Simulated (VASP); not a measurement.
# ScAlN2 (P4/mmm) in VASP: notebook

ScAlN2 is run at these levels: r2SCAN, HSE06; tasks: single point.

Program: VASP 6.6.1. These are calculated values, not measurements. Logs are shortened: lines on timing, memory, paths and dates and some standing lists are left out, and cuts for length are marked.

### 1 The cell of the first run

The structure is tetragonal, space group P4/mmm (No. 123). Conventional cell: a = 3.045 Å, b = 3.045 Å, c = 4.319 Å, α = 90.00°, β = 90.00°, γ = 90.00°. Within 2.8 Å of Sc (site symmetry 4/mmm) lie 6 N at 2.15 to 2.16 Å. Within 2.8 Å of N (site symmetry 4/mmm) lie 4 Al at 2.15 Å and 2 Sc at 2.16 Å. Within 2.8 Å of N (site symmetry 4/mmm) lie 4 Sc at 2.15 Å and 2 Al at 2.16 Å. Within 2.8 Å of Al (site symmetry 4/mmm) lie 6 N at 2.15 to 2.16 Å.

### 2 Single point, r2SCAN

POSCAR

```
ScAlN2
1.0
    3.0446085499      0.0000000000      0.0000000000
    0.0000000000      3.0446085499      0.0000000000
    0.0000000000      0.0000000000      4.3189807773
Sc N Al
1 2 1
Direct
    0.0000000000      0.0000000000      0.0000000000
    0.0000000000      0.0000000000      0.5000000000
    0.5000000000      0.5000000000      0.0000000000
    0.5000000000      0.5000000000      0.5000000000
```

INCAR.step1

```
ALGO = Normal
EDIFF = 1E-5
ENCUT = 660
GGA = PE
GGA_COMPAT = False
ISMEAR = 0
LASPH = True
LCHARG = False
LREAL = False
LWAVE = True
NBANDS = 20
NELM = 120
PREC = Accurate
SIGMA = 0.01
```

INCAR.step2

```
ALGO = Normal
EDIFF = 1E-6
ENCUT = 660
GGA_COMPAT = False
ISIF = 2
ISMEAR = 0
ISTART = 1
LASPH = True
LCHARG = False
LMIXTAU = True
LREAL = False
LWAVE = False
METAGGA = R2SCAN
NBANDS = 20
NELM = 120
PREC = Accurate
SIGMA = 0.01
```

KPOINTS

```
k-points
0
Gamma
  6 6 4
```

Potentials or basis: VASP PAW PBE potentials, release 64 (Sc_sv, N, Al).

The run is started by

```bash
$ cat potpaw_PBE.64/Sc_sv/POTCAR potpaw_PBE.64/N/POTCAR potpaw_PBE.64/Al/POTCAR > POTCAR
$ cp INCAR.step1 INCAR
$ mpirun -np 1 vasp_std > vasp.out
$ cp INCAR.step2 INCAR
$ mpirun -np 1 vasp_std > vasp.out
```

OUTCAR:

```text
EDIFF = 1E-6
   ENCUT = 660
   ISIF = 2
   ISMEAR = 0
   ISTART = 1
   LASPH = True
   LREAL = False
   METAGGA = R2SCAN
   NELM = 120
   PREC = Accurate

 ion  position               nearest neighbor table
   1  0.000  0.000  0.000-   3 2.15   3 2.15   3 2.15   3 2.15   2 2.16   2 2.16   4 3.05   4 3.05
                             4 3.05   4 3.05   4 3.05   4 3.05   4 3.05   4 3.05
   2  0.000  0.000  0.500-   4 2.15   4 2.15   4 2.15   4 2.15   1 2.16   1 2.16
   3  0.500  0.500  0.000-   1 2.15   1 2.15   1 2.15   1 2.15   4 2.16   4 2.16
   4  0.500  0.500  0.500-   2 2.15   2 2.15   2 2.15   2 2.15   3 2.16   3 2.16   1 3.05   1 3.05
                             1 3.05   1 3.05   1 3.05   1 3.05   1 3.05   1 3.05

  LATTYP: Found a simple tetragonal cell.
 ALAT       =     3.0446085499
 C/A-ratio  =     1.4185668556

  Lattice vectors:

 A1 = (   3.0446085499,   0.0000000000,   0.0000000000)
 A2 = (   0.0000000000,   3.0446085499,   0.0000000000)
 A3 = (   0.0000000000,   0.0000000000,   4.3189807773)

Analysis of symmetry for initial positions (statically):
=====================================================================
 Subroutine PRICEL returns:
 Original cell was already a primitive cell.

 Routine SETGRP: Setting up the symmetry group for a
 simple tetragonal supercell.

 Subroutine GETGRP returns: Found 16 space group operations
 (whereof 16 operations were pure point group operations)
 out of a pool of 16 trial point group operations.

The static configuration has the point symmetry D_4h.

Analysis of symmetry for dynamics (positions and initial velocities):
=====================================================================
 Subroutine PRICEL returns:
 Original cell was already a primitive cell.

 Routine SETGRP: Setting up the symmetry group for a
 simple tetragonal supercell.

 Subroutine GETGRP returns: Found 16 space group operations
 (whereof 16 operations were pure point group operations)
 out of a pool of 16 trial point group operations.

The dynamic configuration has the point symmetry D_4h.

 Subroutine INISYM returns: Found 16 space group operations
 (whereof 16 operations are pure point group operations),
 and found     1 'primitive' translations

----------------------------------------------------------------------------------------

                                     Primitive cell

  volume of cell :      40.0354

  direct lattice vectors                    reciprocal lattice vectors
[... 86 lines left out ...]
   LNONCOLLINEAR =      F non collinear calculations
   LSORBIT =      F    spin-orbit coupling
   LASPH  =      T    aspherical Exc in radial PAW
   ENCUT  =  660.0 eV  48.51 Ry    6.96 a.u.   6.38  6.38  9.05*2*pi/ulx,y,z
   NELM   =    120;   NELMIN=  2; NELMDL=  0     # of ELM steps
   EDIFF  = 0.1E-05   stopping-criterion for ELM
   LREAL  =      F    real-space projection
   EDIFFG = 0.1E-04   stopping-criterion for IOM
   NSW    =      0    number of steps for IOM
   IBRION =     -1    ionic relax: 0-MD 1-quasi-New 2-CG
   NFREE  =      0    steps in history (QN), initial steepest desc. (CG)
   ISIF   =      2    stress and relaxation
   ISYM   =      2    0-nonsym 1-usesym 2-fastsym
   POTIM  = 0.5000    time-step for ionic-motion
   TEBEG  =    0.0;   TEEND  =   0.0 temperature during run
   PSTRESS=    0.0 pullay stress
   NELECT =      24.0000    total number of electrons
   NUPDOWN=      -1.0000    fix difference up-down
   EMIN   =  10.00;   EMAX   =-10.00  energy-range for DOS
   EFERMI =   0.00;   METHOD = LEGACY
   ISMEAR =     0;   SIGMA  =   0.01  broadening in eV -4-tet -1-fermi 0-gaus
   EFERMI_NEDOS =   21; number of points for ismear=-14 and -15
   IALGO  =     38    algorithm
   IMIX   =      4    mixing-type and parameters
     AMIX     =   0.40;   BMIX     =  1.00
     AMIX_MAG =   1.60;   BMIX_MAG =  1.00
  volume/ion in A,a.u.               =      10.01        67.54
  Fermi-wavevector in a.u.,A,eV,Ry     =   1.380375  2.608531 25.925030  1.905436
  Thomas-Fermi vector in A             =   2.505258
   LORBIT       =      0    0 simple, 1 ext, 2 COOP (PROOUT), +10 PAW based schemes
   METAGGA = R2SCAN    functional components
   LHFCALC =     F    Hartree Fock is set to
   AEXX    =    0.0000 exact exchange contribution
   IVDW    =     0    specifies the selected vdW correction
   LEPSILON=     F    determine dielectric tensor
   LRPA    =     F    only Hartree local field effects (RPA)
 non-spin polarized calculation
 Gauss-broadening in eV      SIGMA  =   0.01
  energy-cutoff  :      660.00
  volume of cell :       40.04
 maximum number of plane-waves:      1556
 NGX is ok and might be reduce to    28
   NGX = 13   NGY = 13   NGZ = 19

 number of electron      23.9999999 magnetization

 Free energy of the ion-electron system (eV)
  ---------------------------------------------------
  ext. energy  EPLUGINS =         0.00000000
  ---------------------------------------------------
  free energy    TOTEN  =       -42.90302950 eV

  energy without entropy =      -42.90302950  energy(sigma->0) =      -42.90302950

 E-fermi :   7.4445     XC(G=0): -12.6911

 val. band max:        7.3643015990   @ k =   0.0000   0.0000   0.0000
 cond. band min:       8.4841636229   @ k =   0.0000   0.0000   0.0000
 fundamental gap:      1.1198620240
 Fermi energy:         7.4445463689

 k-point     1 :       0.0000    0.0000    0.0000
  band No.  band energies     occupation
      1     -42.2738      2.00000
      2     -20.1106      2.00000
      3     -19.8220      2.00000
      4     -19.8220      2.00000
      5      -9.1389      2.00000
      6      -6.7858      2.00000
[... 541 lines left out ...]
     19      17.1434      0.00000
     20      17.2080      0.00000

 [... further k-points ...]
[... 5 lines left out ...]
  --------------------------------------------------------------------------------------
  -------------------------------------------------------------------------------------
  Total        0.3055486      0.3055486      0.2577995      0.0000000     -0.0000000      0.0000000
  in kB       12.2277518     12.2277518     10.3168819      0.0000000     -0.0000000      0.0000000
  external PRESSURE =      11.5907952 kB  Pullay stress =       0.0000000 kB

 VOLUME and BASIS-vectors are now :
 -----------------------------------------------------------------------------
  energy-cutoff  :      660.00
  volume of cell :       40.04
      direct lattice vectors                 reciprocal lattice vectors
     3.044608550  0.000000000  0.000000000     0.328449449  0.000000000  0.000000000
     0.000000000  3.044608550  0.000000000     0.000000000  0.328449449  0.000000000
     0.000000000  0.000000000  4.318980777     0.000000000  0.000000000  0.231536108

 POSITION                                       TOTAL-FORCE (eV/Angst)
 -----------------------------------------------------------------------------------
      0.00000      0.00000      0.00000         0.000000      0.000000      0.000000
      0.00000      0.00000      2.15949         0.000000      0.000000      0.000000
      1.52230      1.52230      0.00000         0.000000      0.000000      0.000000
      1.52230      1.52230      2.15949         0.000000      0.000000      0.000000
 -----------------------------------------------------------------------------------
    total drift:                               -0.000000      0.000000     -0.000000

  FREE ENERGIE OF THE ION-ELECTRON SYSTEM (eV)
  ---------------------------------------------------
  free  energy   TOTEN  =       -42.9030295032 eV

  energy  without entropy=      -42.9030295032  energy(sigma->0) =      -42.90302950
```

OUTCAR.step1:

```text
EDIFF = 1E-5
   ENCUT = 660
   GGA = PE
   ISMEAR = 0
[... 784 lines left out ...]
      0.00000      0.00000      0.00000         0.000000      0.000000      0.000000
      0.00000      0.00000      2.15949         0.000000      0.000000      0.000000
      1.52230      1.52230      0.00000         0.000000      0.000000      0.000000
      1.52230      1.52230      2.15949         0.000000      0.000000      0.000000
 -----------------------------------------------------------------------------------
    total drift:                               -0.000000      0.000000     -0.000000

  FREE ENERGIE OF THE ION-ELECTRON SYSTEM (eV)
  ---------------------------------------------------
  free  energy   TOTEN  =       -32.1694967126 eV

  energy  without entropy=      -32.1694967126  energy(sigma->0) =      -32.16949671
```

It took 62 s on 1 thread of Intel Xeon Platinum 8559C (Emerald Rapids), shared host; peak memory 0.19 GiB.

What came out:

```yaml
Free_energy: -42.9030 eV
Pressure: 1.2 GPa
Band_gap_on_the_k_mesh: 1.12 eV
```

Stress tensor (GPa, compression positive):
```
1.22 0.00 0.00
0.00 1.22 0.00
0.00 0.00 1.03
```

Caveat: the PAW data sets were made with another functional, which shifts forces and pressure a little. A k mesh can miss the band edges.

### 3 Single point, HSE06

POSCAR is that of step 2.

INCAR.step1

```
ALGO     = Normal         # electronic algorithm
EDIFF    = 1E-5           # SCF threshold, eV
ENCUT    = 520            # plane-wave cutoff, eV
GGA      = PE             # functional
GGA_COMPAT= F            
ISIF     = 2              # what is computed and relaxed
ISMEAR   = 0              # smearing method
LASPH    = T              # aspherical terms in the spheres
LREAL    = F              # projectors in reciprocal space
LWAVE    = T              # write WAVECAR
NBANDS   = 20             # bands
NELM     = 120            # most SCF steps
PREC     = Accurate       # precision mode
SIGMA    = 0.01           # smearing width, eV
```

INCAR.step2

```
ALGO     = Normal         # electronic algorithm
EDIFF    = 1E-6           # SCF threshold, eV
ENCUT    = 520            # plane-wave cutoff, eV
GGA      = PE             # functional
GGA_COMPAT= F            
HFSCREEN = 0.2079         # screening, 1/A
ISIF     = 2              # what is computed and relaxed
ISMEAR   = 0              # smearing method
ISTART   = 1            
LASPH    = T              # aspherical terms in the spheres
LCHARG   = T              # write CHGCAR
LELF     = T              # ELF
LHFCALC  = T              # exact exchange
LREAL    = F              # projectors in reciprocal space
LVHAR    = T            
LWAVE    = F              # write WAVECAR
NBANDS   = 20             # bands
NELM     = 120            # most SCF steps
PREC     = Accurate       # precision mode
PRECFOCK = Normal       
SIGMA    = 0.01           # smearing width, eV
```

KPOINTS

```
k-points
0
Gamma
  4 4 4
```

Potentials or basis: VASP PAW PBE potentials, release 64 (Sc_sv, N, Al).

The run is started by

```bash
$ cat potpaw_PBE.64/Sc_sv/POTCAR potpaw_PBE.64/N/POTCAR potpaw_PBE.64/Al/POTCAR > POTCAR
$ cp INCAR.step1 INCAR
$ mpirun -np 1 vasp_std > vasp.out
$ cp INCAR.step2 INCAR
$ mpirun -np 1 vasp_std > vasp.out
```

Run time: 12 min. Hardware: 1 thread of Intel Xeon Platinum 8559C (Emerald Rapids), shared host; peak memory 0.27 GiB.

It converged, with:

* Free energy: -38.1468 eV
* Pressure: -0.3 GPa
* Band gap on the k mesh: 1.83 eV

Stress tensor (GPa, compression positive):
```
 0.18  0.00  0.00
 0.00  0.18  0.00
 0.00  0.00 -1.16
```

Levels at points of the mesh, in eV from the valence-band top:
| k point | band 10 | band 11 | band 12 | band 13 | band 14 | band 15 |
| --- | --- | --- | --- | --- | --- | --- |
| (0.00, 0.00, 0.00) | -0.05 | 0.00 | 0.00 | 1.83 | 3.59 | 5.49 |
| (0.50, 0.00, 0.00) | -3.19 | -1.97 | -1.29 | 6.17 | 6.36 | 6.97 |
| (0.50, 0.50, 0.00) | -1.45 | -1.45 | -0.98 | 2.41 | 2.41 | 3.29 |
| (0.00, 0.00, 0.50) | -2.34 | -0.57 | -0.57 | 2.15 | 6.13 | 6.72 |
| (0.50, 0.00, 0.50) | -3.14 | -1.67 | -1.47 | 6.03 | 6.86 | 6.97 |
| (0.50, 0.50, 0.50) | -3.21 | -2.60 | -2.60 | 5.52 | 5.52 | 7.03 |

Caveat: the k points lie up to 0.52 Å⁻¹ apart; the PAW data sets were made with another functional, which shifts forces and pressure a little.
